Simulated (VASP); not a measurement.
# BPd4 (P6/mmm) in VASP: a series of runs, part 2 of 2

VASP 6.6.1. Earlier steps stand in the parts before.

### Step 4. Relaxation of cell and atoms, PBE

File INCAR:

```
ALGO = Fast
EDIFF = 1E-6
EDIFFG = -0.04
ENCUT = 600
GGA = PE
IBRION = 2
ISIF = 3
ISMEAR = 0
LASPH = T
LCHARG = F
LREAL = F
LWAVE = F
NELM = 100
NSW = 90
PREC = Accurate
SIGMA = 0.1
```

File KPOINTS:

```
k-points
0
Gamma
  6 6 6
```

File POSCAR:

```
BPd4
1.0
    5.0162442200      0.0000000000      0.0000000000
   -2.5081221100      4.3441949300      0.0000000000
    0.0000000000      0.0000000000      3.4023315300
B Pd
1 4
Direct
    0.0000000000      0.0000000000      0.0000000000
    0.0000000000      0.0000000000      0.5000000000
    0.5000000000      0.0000000000      0.0000000000
    0.0000000000      0.5000000000      0.0000000000
    0.5000000000      0.5000000000      0.0000000000
```

Potentials or basis: VASP PAW PBE potentials, release 64 (B, Pd).

Started as:

```console
> cat potpaw_PBE.64/B/POTCAR potpaw_PBE.64/Pd/POTCAR > POTCAR
> mpirun -np 1 vasp_std > vasp.out
```

OUTCAR:

```text
EDIFF = 1E-6
   EDIFFG = -0.04
   ENCUT = 600
   GGA = PE
   IBRION = 2
   ISIF = 3
   ISMEAR = 0
   LASPH = T
   LREAL = F
   NELM = 100
   NSW = 90
   PREC = Accurate

 ion  position               nearest neighbor table
   1  0.000  0.000  0.000-   2 1.70   2 1.70   3 2.51   3 2.51   4 2.51   4 2.51   5 2.51   5 2.51

   2  0.000  0.000  0.500-   1 1.70   1 1.70   3 3.03   3 3.03   3 3.03   3 3.03   4 3.03   5 3.03
                             4 3.03   4 3.03   4 3.03   5 3.03   5 3.03   5 3.03
   3  0.500  0.000  0.000-   1 2.51   1 2.51   5 2.51   5 2.51   4 2.51   4 2.51   2 3.03   2 3.03
                             2 3.03   2 3.03
   4  0.000  0.500  0.000-   5 2.51   5 2.51   1 2.51   1 2.51   3 2.51   3 2.51   2 3.03   2 3.03
                             2 3.03   2 3.03
   5  0.500  0.500  0.000-   4 2.51   4 2.51   1 2.51   3 2.51   3 2.51   1 2.51   2 3.03   2 3.03
                             2 3.03   2 3.03

  LATTYP: Found a hexagonal cell.
 ALAT       =     5.0162442200
 C/A-ratio  =     0.6782627362

  Lattice vectors:

 A1 = (   5.0162442200,   0.0000000000,   0.0000000000)
 A2 = (  -2.5081221100,   4.3441949300,   0.0000000000)
 A3 = (   0.0000000000,   0.0000000000,   3.4023315300)

Analysis of symmetry for initial positions (statically):
=====================================================================
 Subroutine PRICEL returns:
 Original cell was already a primitive cell.

 Routine SETGRP: Setting up the symmetry group for a
 hexagonal supercell.

 Subroutine GETGRP returns: Found 24 space group operations
 (whereof 24 operations were pure point group operations)
 out of a pool of 24 trial point group operations.

The static configuration has the point symmetry D_6h.

Analysis of symmetry for dynamics (positions and initial velocities):
=====================================================================
 Subroutine PRICEL returns:
 Original cell was already a primitive cell.

 Routine SETGRP: Setting up the symmetry group for a
 hexagonal supercell.

 Subroutine GETGRP returns: Found 24 space group operations
 (whereof 24 operations were pure point group operations)
 out of a pool of 24 trial point group operations.

The dynamic configuration has the point symmetry D_6h.

 Subroutine INISYM returns: Found 24 space group operations
 (whereof 24 operations are pure point group operations),
 and found     1 'primitive' translations

----------------------------------------------------------------------------------------

                                     Primitive cell

  volume of cell :      74.1421

  direct lattice vectors                    reciprocal lattice vectors
     5.016244220  0.000000000  0.000000000     0.199352335  0.115096124  0.000000000
    -2.508122110  4.344194930  0.000000000     0.000000000  0.230192249  0.000000000
     0.000000000  0.000000000  3.402331530     0.000000000  0.000000000  0.293916096

  length of vectors
     5.016244220  5.016244223  3.402331530     0.230192249  0.230192249  0.293916096

  position of ions in fractional coordinates (direct lattice)
     0.000000000  0.000000000  0.000000000
     0.000000000  0.000000000  0.500000000
     0.500000000  0.000000000  0.000000000
[... 62 lines left out ...]
  0.333333  0.000000  0.500000      6.000000
 [... further k-points ...]
   k-points           NKPTS =     28   k-points in BZ     NKDIM =     28   number of bands    NBANDS=     25
   number of dos      NEDOS =    301   number of ions     NIONS =      5
   total plane-waves  NPLWV =  44800
   dimension x,y,z NGX =    40 NGY =   40 NGZ =   28
   dimension x,y,z NGXF=    80 NGYF=   80 NGZF=   56
   ions per type =               1   4
   NGX,Y,Z   is equivalent  to a cutoff of  13.26, 13.26, 13.68 a.u.
   NGXF,Y,Z  is equivalent  to a cutoff of  26.51, 26.51, 27.36 a.u.
 SYSTEM =  unknown system
   PREC   = accura    normal or accurate (medium, high low for compatibility)
   ISTART =      0    job   : 0-new  1-cont  2-samecut
   ICHARG =      2    charge: 1-file 2-atom 10-const
   ISPIN  =      1    spin polarized calculation?
   LNONCOLLINEAR =      F non collinear calculations
   LSORBIT =      F    spin-orbit coupling
   LASPH  =      T    aspherical Exc in radial PAW
   ENCUT  =  600.0 eV  44.10 Ry    6.64 a.u.  10.02 10.02  6.80*2*pi/ulx,y,z
   NELM   =    100;   NELMIN=  2; NELMDL= -5     # of ELM steps
   EDIFF  = 0.1E-05   stopping-criterion for ELM
   LREAL  =      F    real-space projection
   EDIFFG = -.4E-01   stopping-criterion for IOM
   NSW    =     90    number of steps for IOM
   IBRION =      2    ionic relax: 0-MD 1-quasi-New 2-CG
   NFREE  =      1    steps in history (QN), initial steepest desc. (CG)
   ISIF   =      3    stress and relaxation
   ISYM   =      2    0-nonsym 1-usesym 2-fastsym
   POTIM  = 0.5000    time-step for ionic-motion
   TEBEG  =    0.0;   TEEND  =   0.0 temperature during run
   PSTRESS=    0.0 pullay stress
   NELECT =      43.0000    total number of electrons
   NUPDOWN=      -1.0000    fix difference up-down
   EMIN   =  10.00;   EMAX   =-10.00  energy-range for DOS
   EFERMI =   0.00;   METHOD = LEGACY
   ISMEAR =     0;   SIGMA  =   0.10  broadening in eV -4-tet -1-fermi 0-gaus
   EFERMI_NEDOS =   21; number of points for ismear=-14 and -15
   IALGO  =     68    algorithm
   IMIX   =      4    mixing-type and parameters
     AMIX     =   0.40;   BMIX     =  1.00
     AMIX_MAG =   1.60;   BMIX_MAG =  1.00
  volume/ion in A,a.u.               =      14.83       100.07
  Fermi-wavevector in a.u.,A,eV,Ry     =   1.365241  2.579932 25.359682  1.863884
  Thomas-Fermi vector in A             =   2.491487
   LORBIT       =      0    0 simple, 1 ext, 2 COOP (PROOUT), +10 PAW based schemes
   GGA     = PE    functional components
   LHFCALC =     F    Hartree Fock is set to
   AEXX    =    0.0000 exact exchange contribution
   IVDW    =     0    specifies the selected vdW correction
   LEPSILON=     F    determine dielectric tensor
   LRPA    =     F    only Hartree local field effects (RPA)
 conjugate gradient relaxation of ions
 non-spin polarized calculation
 RMM-DIIS sequential band-by-band and
 Gauss-broadening in eV      SIGMA  =   0.10
  energy-cutoff  :      600.00
  volume of cell :       74.14
 maximum number of plane-waves:      2493
   NGX = 21   NGY = 21   NGZ = 13

--------------------------------------- Ionic step        1  -------------------------------------------

 number of electron      42.9999993 magnetization

 Free energy of the ion-electron system (eV)
  ---------------------------------------------------
  ext. energy  EPLUGINS =         0.00000000
  ---------------------------------------------------
  free energy    TOTEN  =       -23.24251897 eV

  energy without entropy =      -23.21921849  energy(sigma->0) =      -23.23086873

------------------------ aborting loop because EDIFF is reached ----------------------------------------

  FORCE on cell =-STRESS in cart. coord.  units (eV):
  Direction    XX          YY          ZZ          XY          YZ          ZX
  --------------------------------------------------------------------------------------
  -------------------------------------------------------------------------------------
  Total        4.2378835      4.2378835     26.4043147      0.0000000      0.0000000      0.0000000
  in kB       91.5788079     91.5788080    570.5856912      0.0000000      0.0000000      0.0000000
  external PRESSURE =     251.2477690 kB  Pullay stress =       0.0000000 kB
[... 182 lines left out ...]
--------------------------------------- Ionic step        6  -------------------------------------------

 number of electron      42.9999987 magnetization

 Free energy of the ion-electron system (eV)
  ---------------------------------------------------
  ext. energy  EPLUGINS =         0.00000000
  ---------------------------------------------------
  free energy    TOTEN  =       -24.97586105 eV

  energy without entropy =      -24.95652931  energy(sigma->0) =      -24.96619518

 E-fermi :   5.9695     XC(G=0): -11.2350

 val. band max:        5.9459168758   @ k =   0.3333   0.1667   0.3333
 cond. band min:       5.9817136933   @ k =   0.3333   0.0000   0.5000
 fundamental gap:      0.0357968175
 Fermi energy:         5.9695045193

 k-point     1 :       0.0000    0.0000    0.0000
  band No.  band energies     occupation
      1      -3.3298      2.00000
      2       0.2804      2.00000
      3       1.4828      2.00000
      4       1.4828      2.00000
      5       2.2089      2.00000
      6       2.2330      2.00000
[... 661 lines left out ...]
     24       8.6588      0.00000
     25       9.1242      0.00000

 [... further k-points ...]

------------------------ aborting loop because EDIFF is reached ----------------------------------------

  FORCE on cell =-STRESS in cart. coord.  units (eV):
  Direction    XX          YY          ZZ          XY          YZ          ZX
  --------------------------------------------------------------------------------------
  -------------------------------------------------------------------------------------
  Total        0.0453528      0.0453528      0.1314501      0.0000000      0.0000000      0.0000000
  in kB        0.8413482      0.8413482      2.4385548      0.0000000      0.0000000      0.0000000
  external PRESSURE =       1.3737504 kB  Pullay stress =       0.0000000 kB
[... 20 lines left out ...]
  FREE ENERGIE OF THE ION-ELECTRON SYSTEM (eV)
  ---------------------------------------------------
  free  energy   TOTEN  =       -24.9758610541 eV

  energy  without entropy=      -24.9565293053  energy(sigma->0) =      -24.96619518

 reached required accuracy - stopping structural energy minimisation
```

It took 8.8 min on 1 thread of Intel Xeon Platinum 8375C at 2.90GHz (Ice Lake), shared host; peak memory 0.24 GiB.

What came out:

| Property | Result |
| --- | --- |
| Free energy | -24.9759 eV |
| Relaxed volume | 17.27 Å³/atom |
| Relaxed cell | a = 5.029 Å, b = 5.029 Å, c = 3.944 Å, α = 90.00°, β = 90.00°, γ = 120.00° |
| Space group after relaxing (to 0.1 Å) | P6/mmm (No. 191) |
| Energy gained by relaxing | 346.7 meV/atom |
| Ionic steps | 6 |
| Pressure after relaxing | 0.1 GPa |
| Band gap on the k mesh | zero (an odd number of electrons rules out a gap without spin polarisation) |

Stress tensor (GPa, compression positive):
```
0.08 0.00 0.00
0.00 0.08 0.00
0.00 0.00 0.24
```

The path:
| step | energy change (eV) | largest force (eV/Å) | pressure (GPa) | volume (Å³) |
| --- | --- | --- | --- | --- |
| 1 | 0.0000 | 0.0000 | 25.12 | 74.14 |
| 2 | -1.1027 | 0.0000 | -11.78 | 100.79 |
| 3 | -1.6556 | 0.0000 | -3.20 | 88.60 |
| 4 | -1.6552 | 0.0000 | -3.59 | 88.90 |
| 5 | -1.7187 | 0.0000 | 2.03 | 85.33 |
| 6 | -1.7333 | 0.0000 | 0.14 | 86.37 |

Final structure:
```
CELL_PARAMETERS angstrom
5.02863 0.00000 0.00000
-2.51431 4.35492 0.00000
0.00000 0.00000 3.94375
ATOMIC_POSITIONS crystal
B 0.00000 0.00000 0.00000
Pd 0.00000 0.00000 0.50000
Pd 0.50000 0.00000 0.00000
Pd 0.00000 0.50000 0.00000
Pd 0.50000 0.50000 0.00000
```

Caveat: the volume moved by over 15 % at a fixed basis, so the end points are rough.

### Step 5. Single point, PBE

This run uses another cell than the first one, of 17.31 Å³/atom.

File INCAR:

```
PREC = Accurate
ENCUT = 520
EDIFF = 1E-7
ISMEAR = 0
SIGMA = 0.1
LREAL = False
LASPH = True
NELM = 80
ALGO = Fast
ISIF = 2
LWAVE = False
LCHARG = False
GGA = PE
NBANDS = 30
```

File KPOINTS:

```
regular mesh
0
Gamma
  12 12 10
```

POSCAR: that of step 4 with these lines changed.

```diff
@@ -2,5 +2,5 @@
 1.0
-    5.0162442200      0.0000000000      0.0000000000
-   -2.5081221100      4.3441949300      0.0000000000
-    0.0000000000      0.0000000000      3.4023315300
+    5.0374731280      0.0000000000      0.0000000000
+   -2.5187365640      4.3625796998      0.0000000000
+    0.0000000000      0.0000000000      3.9383087724
 B Pd
```

Started as:

```console
> cat potpaw_PBE.64/B/POTCAR potpaw_PBE.64/Pd/POTCAR > POTCAR
> mpirun -np 1 vasp_std > vasp.out
```

It took 6.6 min on 1 thread of Intel Xeon Platinum 8375C at 2.90GHz (Ice Lake), shared host; peak memory 0.38 GiB.

The run converged. Its results:

* Free energy: -24.9667 eV
* Pressure: -0.1 GPa
* Band gap on the k mesh: zero (an odd number of electrons rules out a gap without spin polarisation)

Stress tensor (GPa, compression positive):
```
-0.33  0.00  0.00
 0.00 -0.33  0.00
 0.00  0.00  0.31
```

Levels at points of the mesh, in eV from the Fermi level:
| k point | band 19 | band 20 | band 21 | band 22 | band 23 | band 24 |
| --- | --- | --- | --- | --- | --- | --- |
| (0.00, 0.00, 0.00) | -0.23 | -0.23 | -0.12 | -0.12 | 0.22 | 1.23 |
| (0.50, 0.00, 0.00) | -1.24 | -1.06 | -0.92 | -0.25 | 1.64 | 2.00 |
| (0.00, 0.00, 0.50) | -0.29 | -0.21 | -0.21 | 1.23 | 2.24 | 2.24 |
| (0.50, 0.00, 0.50) | -0.85 | -0.25 | -0.05 | 0.78 | 1.25 | 1.79 |

### Step 6. Relaxation of cell and atoms, PBE

This run uses another cell than the first one, of 17.30 Å³/atom.

File INCAR:

```
ALGO = Fast
EDIFF = 1E-6
EDIFFG = -0.01
ENCUT = 600
GGA = PE
IBRION = 2
ISIF = 3
ISMEAR = 0
LASPH = T
LCHARG = F
LREAL = F
LWAVE = F
NELM = 80
NSW = 100
PREC = Accurate
SIGMA = 0.1
```

File KPOINTS:

```
k-points
0
Gamma
  12 12 10
```

POSCAR: that of step 5 with these lines changed.

```diff
@@ -2,5 +2,5 @@
 1.0
-    5.0374731280      0.0000000000      0.0000000000
-   -2.5187365640      4.3625796998      0.0000000000
-    0.0000000000      0.0000000000      3.9383087724
+    5.0353723724      0.0000000000      0.0000000000
+   -2.5176861862      4.3607603920      0.0000000000
+    0.0000000000      0.0000000000      3.9398311231
 B Pd
```

Potentials or basis: VASP PAW PBE potentials, release 64 (B, Pd).

Started as:

```console
> cat potpaw_PBE.64/B/POTCAR potpaw_PBE.64/Pd/POTCAR > POTCAR
> mpirun -np 1 vasp_std > vasp.out
```

Wall time 11 min (1 thread of Intel Xeon Platinum 8375C at 2.90GHz (Ice Lake), shared host); peak memory 0.41 GiB.

Results (log left out):

| Quantity | Value |
| --- | --- |
| Free energy | -24.9673 eV |
| Relaxed volume | 17.29 Å³/atom |
| Relaxed cell | a = 5.031 Å, b = 5.031 Å, c = 3.943 Å, α = 90.00°, β = 90.00°, γ = 120.00° |
| Space group after relaxing (to 0.1 Å) | P6/mmm (No. 191) |
| Energy gained by relaxing | 0.0 meV/atom |
| Ionic steps | 3 |
| Pressure after relaxing | 0.0 GPa |
| Band gap on the k mesh | zero (an odd number of electrons rules out a gap without spin polarisation) |

Step by step:
| step | energy change (eV) | largest force (eV/Å) | pressure (GPa) | volume (Å³) |
| --- | --- | --- | --- | --- |
| 1 | 0.0000 | 0.0000 | -0.07 | 86.51 |
| 2 | -0.0001 | 0.0000 | 0.11 | 86.42 |
| 3 | -0.0002 | 0.0000 | 0.05 | 86.44 |

Final structure:
```
B Pd
1.0
     5.03115    0.00000    0.00000
    -2.51558    4.35710    0.00000
     0.00000    0.00000    3.94327
B Pd
1 4
Direct
  0.00000 0.00000 0.00000
  0.00000 0.00000 0.50000
  0.50000 0.00000 0.00000
  0.00000 0.50000 0.00000
  0.50000 0.50000 0.00000
```

Levels at points of the mesh, in eV from the Fermi level:
```
           k point  band 17  band 18  band 19  band 20  band 21  band 22  band 23  band 24  band 25
(0.00, 0.00, 0.00)    -1.15    -0.62    -0.23    -0.23    -0.12    -0.12     0.21     1.24     3.30
(0.50, 0.00, 0.00)    -1.63    -1.46    -1.24    -1.06    -0.92    -0.25     1.64     2.01     2.21
(0.00, 0.00, 0.50)    -0.68    -0.30    -0.30    -0.21    -0.21     1.24     2.23     2.23     3.15
(0.50, 0.00, 0.50)    -1.01    -0.87    -0.86    -0.24    -0.06     0.77     1.25     1.79     2.34
```

### Step 7. Overview

| task | cell | k mesh | cutoff (eV) | gap on the mesh (eV) | pressure (GPa) | relaxed volume (Å³/atom) |
| --- | --- | --- | --- | --- | --- | --- |
| single point | a = 5.016, b = 5.016, c = 3.402 Å, angles 90.0, 90.0, 120.0°, 5 atoms | 6 × 6 × 6 | 520 | none | 25.0 | - |
| single point | a = 5.035, b = 5.035, c = 3.940 Å, angles 90.0, 90.0, 120.0°, 5 atoms | 6 × 6 × 6 | 520 | none | -0.1 | - |
| relaxation of cell and atoms | relaxed from a = 5.016, b = 5.016, c = 3.402 Å, angles 90.0, 90.0, 120.0°, 5 atoms | 6 × 6 × 6 | 600 | none | 0.1 | 17.27 |
| single point | a = 5.037, b = 5.037, c = 3.938 Å, angles 90.0, 90.0, 120.0°, 5 atoms | 12 × 12 × 10 | 520 | none | -0.1 | - |
| relaxation of cell and atoms | relaxed from a = 5.035, b = 5.035, c = 3.940 Å, angles 90.0, 90.0, 120.0°, 5 atoms | 12 × 12 × 10 | 600 | none | 0.0 | 17.29 |

Alike in all rows: level PBE; potentials or basis VASP PAW PBE potentials, release 64 (B, Pd); no spin polarisation; smearing gaussian 0.1 eV.

Caveats: the stress differs along the axes, from 9 to 57 GPa (at least some runs); the volume moved by over 15 % at a fixed basis, so the end points are rough (at least some runs).

Total energies depend on the potentials used, so only differences within one code and one set of settings carry meaning.

The gap in the log of VASP goes by the Fermi energy; the results here count the filled bands.